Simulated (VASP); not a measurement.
# Ti: relaxation of shape and atoms at fixed volume with r2SCAN

Ti:

```xyz
2
Lattice="2.9350 0.0000 0.0000 -1.4675 2.5418 0.0000 0.0000 0.0000 4.6420" Properties=species:S:1:pos:R:3 pbc="T T T"
Ti    0.0000    1.6945    3.4815
Ti    1.4675    0.8473    1.1605
```

```yaml
Program: VASP 6.6.1
Task: relaxation of shape and atoms at fixed volume
Functional: r2SCAN
Potentials_or_basis: VASP PAW PBE potentials, release 64 (Ti_sv)
Cutoff: 600 eV
k_mesh: 16 × 16 × 10
Occupations: gaussian, width 0.05 eV
Spin: no spin polarisation
Dipole_correction: no
Further_INCAR_settings: ALGO = Normal; EDIFF = 1e-07; IBRION = 2; EDIFFG = -0.01; NSW = 60; ISIF = 4
```

The pressure after relaxing is 0.4 GPa. The band gap on the k mesh is zero (bands 12 and 13 overlap by 1.22 eV).

Final structure:
```cif
data_structure
_symmetry_space_group_name_H-M 'P 1'
_symmetry_Int_Tables_number 1
_cell_length_a 2.9350
_cell_length_b 2.9350
_cell_length_c 4.6420
_cell_angle_alpha 90.000
_cell_angle_beta 90.000
_cell_angle_gamma 120.000
_cell_volume 34.63
loop_
_atom_site_label
_atom_site_type_symbol
_atom_site_fract_x
_atom_site_fract_y
_atom_site_fract_z
_atom_site_occupancy
Ti1 Ti 0.33333 0.66667 0.75000 1
Ti2 Ti 0.66667 0.33333 0.25000 1
```

Levels at points of the mesh, in eV from the Fermi level:
```csv
k point,band 8,band 9,band 10,band 11,band 12,band 13,band 14,band 15,band 16
"(0.00, 0.00, 0.00)",-34.03,-6.63,-2.87,0.58,0.86,0.86,0.98,1.40,1.40
"(0.50, 0.00, 0.00)",-34.10,-2.53,-2.30,-1.95,-0.85,0.61,0.70,1.27,3.54
"(0.00, 0.00, 0.50)",-34.08,-4.68,-4.68,0.07,0.07,0.77,0.77,0.77,0.77
"(0.50, 0.00, 0.50)",-34.19,-2.69,-2.69,-0.88,-0.88,1.25,1.25,1.91,1.91
```

It took 2.7 min on 1 thread of Intel(R) Xeon(R) 6975P-C (Granite Rapids), on a shared host, peak memory 0.24 GiB.

Caveat: the PAW data sets were made with another functional, which shifts forces and pressure a little.
